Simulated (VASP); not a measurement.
A run of VASP 6.6.1 is set up as follows.

File INCAR:

```
PREC = Accurate
ENCUT = 600
EDIFF = 1E-8
ISMEAR = -1
SIGMA = 0.05
LREAL = False
LASPH = True
NELM = 100
ALGO = Normal
ISIF = 3
LWAVE = False
LCHARG = False
GGA = PS
IBRION = 6
NFREE = 2
POTIM = 0.015
NSW = 1
```

KPOINTS

```
regular mesh
0
Gamma
  8 8 8
```

The input POSCAR:

```
As
1.0
    1.8807968987      1.0858785957      3.5140619945
   -1.8807968987      1.0858785957      3.5140619945
    0.0000000000     -2.1717571915      3.5140619945
As
2
Direct
    0.2260000000      0.2260000000      0.2260000000
    0.7740000000      0.7740000000      0.7740000000
```

Potentials or basis: VASP PAW PBE potentials, release 64 (As).

The run is started by

```console
$ cat potpaw_PBE.64/As/POTCAR > POTCAR
$ mpirun -np 1 vasp_std > vasp.out
```

(1) Predict the Voigt bulk modulus.

(2) Estimate the highest phonon frequency at Γ.

Results:

(1) 60 GPa.

(2) 255 cm⁻¹.

Pressure term: the pressures along x, y and z are 1.0, 1.0 and 0.03 GPa, from the first "in kB" line of OUTCAR. With IBRION = 6, VASP's tables follow a convention in which the nine constants of the upper-left block (C11, C12, …, C33) lack the cell's pressure, while stability, moduli and sound speeds follow from the slopes of stress against strain, which include it. So each of those nine had the mean of the pressures along its two axes added, and the others, such as C44, are unchanged. For a stress that isn't hydrostatic this is approximate, and the constants may still be off by about 0.97 GPa. That makes C11 131 GPa in place of 130, and the Voigt bulk modulus 60 GPa in place of 59.

Caveat: the PAW data sets were made with another functional, which shifts forces and pressure a little.

Timing: the PBEsol elastic-constant run behind this (2 atoms in its input) took 13 min of wall time on one MPI rank of Intel Xeon Platinum 8259CL (Skylake/Cascade Lake). The host was shared, so the time is rough.
